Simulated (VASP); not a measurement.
Here is a VASP 6.6.1 calculation.

INCAR

```
SYSTEM = ZnO
PREC = Accurate ; ENCUT = 600
EDIFF = 1E-7 ; ISMEAR = 0
SIGMA = 0.02 ; LREAL = .FALSE.
LASPH = .TRUE. ; NELM = 60
ALGO = Normal ; ISIF = 4
LWAVE = .FALSE. ; LCHARG = .FALSE.
GGA = PE ; IBRION = 2
NSW = 50 ; EDIFFG = -0.01
```

KPOINTS

```
Automatic mesh
0
G
  12 12 6
  0 0 0
```

Contents of POSCAR:

```
ZnO
1.0
    3.2125490960      0.0000000000      0.0000000000
   -1.6062745480      2.7821491280      0.0000000000
    0.0000000000      0.0000000000      5.1852623915
Zn O
2 2
Direct
    0.3333333333      0.6666666667      0.4999697864
    0.6666666667      0.3333333333     -0.0000302136
    0.6666666667      0.3333333333      0.3790402136
    0.3333333333      0.6666666667      0.8790402136
```

Potentials or basis: VASP PAW PBE potentials, release 64 (Zn, O).

Command:

```bash
$ cat potpaw_PBE.64/Zn/POTCAR potpaw_PBE.64/O/POTCAR > POTCAR
$ mpirun -np 1 vasp_std > vasp.out
```

Question: Predict the band gap on the k mesh.

Answer: 0.82 eV.

Forces on the atoms (eV/Å):
```
Zn   0.000  0.000  0.004
Zn   0.000  0.000  0.004
O    0.000  0.000 -0.004
O    0.000  0.000 -0.004
```

Caveat: the relaxation stopped at its first step, so nothing moved.

Timing: the PBE cell relaxation behind this (4 atoms in its input) took 49 s (wall time) on one MPI rank of Intel Xeon 6975P-C (Granite Rapids). The host was shared with other jobs, which can slow a run.
